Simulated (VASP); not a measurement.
A run of VASP 6.6.1 is set up as follows.

The input INCAR:

```
SYSTEM = Ca3Zn6As6CO
  PREC = Accurate
  ENCUT = 520
  EDIFF = 1E-6
  ISMEAR = -1
  SIGMA = 0.1
  LREAL = Auto
  LASPH = .True.
  NELM = 60
  ALGO = Normal
  ISIF = 2
  LWAVE = .False.
  LCHARG = .True.
  LELF = .True.
  LVHAR = .True.
  NBANDS = 85
```

The input KPOINTS:

```
Automatic mesh
0
Gamma
  2 2 1
  0 0 0
```

POSCAR

```
Ca3Zn6As6CO
1.0
    7.1855040000      0.0000000000      0.0000000000
    0.0000000000      7.0073420000      0.0000000000
    0.0000000000      0.0000000000     17.1485520000
Ca Zn As C O
3 6 6 1 1
Direct
    0.0000000000      0.0000000000      0.0583139614
    0.4767236926      0.0051660102      0.1882782873
    0.9700920075      0.0515031234      0.2762798865
    0.3333377867      0.3695267050      0.0583139614
    0.6666616566      0.6304673013      0.0583139614
    0.7838976918      0.2963605887      0.1797586175
    0.1766194828      0.6660870841      0.1720495118
    0.3452228264      0.3938155152      0.2609783030
    0.6301436893      0.6067778624      0.2598936633
    0.3333377867      0.7395100739      0.0583139614
    0.6666616566      0.2604839324      0.0583139614
    0.8340820630      0.7542374841      0.1694253836
    0.1492449242      0.2434161198      0.1674018891
    0.3124624243      0.7270089001      0.3012265992
    0.6220997163      0.2808197459      0.3123470716
    0.7842873652      0.7296204467      0.3607534910
    0.8090455450      0.8477394139      0.4023721653
```

Potentials or basis: VASP PAW LDA potentials, release 64 (Ca_sv, Zn, As, C, O).

Command:

```sh
$ cat potpaw_LDA.64/Ca_sv/POTCAR potpaw_LDA.64/Zn/POTCAR potpaw_LDA.64/As/POTCAR potpaw_LDA.64/C/POTCAR potpaw_LDA.64/O/POTCAR > POTCAR
$ mpirun -np 1 vasp_std > vasp.out
```

(1) Predict the band gap on the k mesh.

(2) Estimate the largest force.

## Answers

(1) 0.52 eV (least direct gap 0.73 eV).

(2) 5.528 eV/Å.

Caveat: the k points lie up to 0.45 Å⁻¹ apart; the atoms stand as in a frame of molecular dynamics; there is no dipole correction, which matters where the two faces differ.

Time and hardware: the LDA single point behind this (17 atoms in its input) took 11 min of wall time on one MPI rank of AMD EPYC 7R13 (Zen 3). The host was shared with other jobs, which can slow a run.
